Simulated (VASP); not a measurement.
Ca2Ge4Au3 (a cell with a defect): single point with PBE

Ca2Ge4Au3 (a cell with a defect):

```
CELL_PARAMETERS angstrom
-2.18152 2.18112 5.05129
4.37882 0.01011 0.00245
2.20174 6.57159 -5.05476
ATOMIC_POSITIONS crystal
Ca 0.00493 0.01980 0.99665
Ca 0.50294 0.99575 0.51201
Au 0.11320 0.25112 0.61463
Au 0.63026 0.22820 0.12741
Au 0.87480 0.75920 0.37116
Ge 0.07599 0.37985 0.30937
Ge 0.56836 0.39261 0.81591
Ge 0.41596 0.61168 0.17385
Ge 0.92815 0.60994 0.70664
```

```yaml
Program: VASP 6.6.1
Task: single point
Functional: PBE
Potentials_or_basis: VASP PAW PBE potentials, release 64 (Ca_sv, Au, Ge_d)
Cutoff: 410 eV
k_mesh: 3 × 4 × 2
Occupations: gaussian, width 0.1 eV
Spin: no spin polarisation
Dipole_correction: no
Further_INCAR_settings: ALGO = Normal; EDIFF = 1e-06; NBANDS = 64
```

```json
{"Pressure": "3.1 GPa", "Largest force": "1.196 eV/Å", "Band gap on the k mesh": "zero (an odd number of electrons rules out a gap without spin polarisation)"}
```

Forces in eV/Å, atoms in the order of the input:
```
Ca  -0.260  0.004  0.078
Ca   0.032 -0.171 -0.015
Au  -0.087  1.185 -0.132
Au   0.424 -0.708 -0.188
Au  -0.430  0.201 -0.452
Ge   0.349 -0.107  0.611
Ge  -0.053 -0.287 -0.629
Ge  -0.196 -0.127  0.233
Ge   0.222  0.011  0.494
```

Stress tensor (GPa, compression positive):
```
 3.13 -0.07  0.47
-0.07  2.15 -0.25
 0.47 -0.25  3.89
```

Levels at points of the mesh, in eV from the Fermi level:
| k point | band 53 | band 54 | band 55 | band 56 | band 57 | band 58 |
| --- | --- | --- | --- | --- | --- | --- |
| (0.00, 0.00, 0.00) | -0.46 | 0.77 | 0.83 | 0.92 | 0.98 | 1.52 |
| (0.00, 0.50, 0.00) | -1.52 | -0.53 | -0.40 | 1.04 | 1.84 | 2.03 |
| (0.00, 0.00, 0.50) | -0.53 | -0.22 | 0.00 | 0.63 | 1.27 | 2.06 |
| (0.00, 0.50, 0.50) | -1.24 | -0.81 | -0.63 | -0.02 | 0.16 | 2.45 |

Run time: 2.1 min on 1 thread of Intel(R) Xeon(R) Processor (Emerald Rapids), on a shared host, peak memory 0.31 GiB.

Caveat: the k points lie up to 0.39 Å⁻¹ apart, too coarse for converged energies and pressures of a metal; spin-orbit coupling is left out, which moves the levels of the heavy elements; an odd number of electrons without spin polarisation forces a metal; a magnetic or distorted state may lie lower.
